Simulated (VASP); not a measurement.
Runs of VASP 6.6.1 on SnSe. The structure is that of space group I-4m2 (No. 119), or close to it. The cells are those of the table. 

| level | cell | k mesh | smearing | grid for exact exchange (PRECFOCK) | share of exact exchange | screening parameter | gap on the mesh (eV) | pressure (GPa) |
| --- | --- | --- | --- | --- | --- | --- | --- | --- |
| HSE06 | a = 4.692, b = 4.692, c = 4.757 Å, angles 59.5, 59.5, 60.9°, 2 atoms | 4 × 4 × 4 | fermi-dirac 0.02 eV | Normal | 0.25 | 0.2079 1/Å | 0.07 | (b) |
| HSE06 | a = 4.884, b = 4.884, c = 5.007 Å, angles 59.2, 59.2, 61.7°, 2 atoms | 4 × 4 × 4 | gaussian 0.01 eV | Normal | 0.25 | 0.2079 1/Å | 0.50 | -2.8 |
| r2SCAN | a = 4.884, b = 4.884, c = 5.007 Å, angles 59.2, 59.2, 61.7°, 2 atoms | 6 × 6 × 6 | gaussian 0.01 eV | - | - | - | (c) | -2.9 |
| PBE | a = 4.884, b = 4.884, c = 5.007 Å, angles 59.2, 59.2, 61.7°, 2 atoms | 6 × 6 × 6 | fermi-dirac 0.02 eV | - | - | - | 0.27 | (a) |

Alike in all rows: task single point; potentials or basis VASP PAW PBE potentials, release 64 (Sn_d, Se); no spin polarisation; cutoff (eV) 520.

Q: Estimate the missing entries.

A: (a) -2.1; (b) 1.0; (c) 0.35.

Caveats: the structure was generated, so it needn't be the stable form of SnSe; spin-orbit coupling is left out, which moves the levels of the heavy elements; the PAW data sets were made with another functional, which shifts forces and pressure a little (at least some runs); semilocal functionals underestimate gaps, and a narrow one can read as zero (at least some runs).

A k mesh can miss the band edges, and the runs leave out spin-orbit coupling on Se, Sn.

Wall times with 2 atoms in the input: PBE single point, 32 s; r2SCAN single point, 2.1 min; HSE06 single point (2 runs), 18 to 23 min each. They ran on one MPI rank of Intel Xeon Platinum 8488C (Sapphire Rapids). Launch command: `mpirun -np 1 vasp_std > vasp.out`. Each time covers all that its run computed. The hosts were shared with other jobs, which can slow a run.
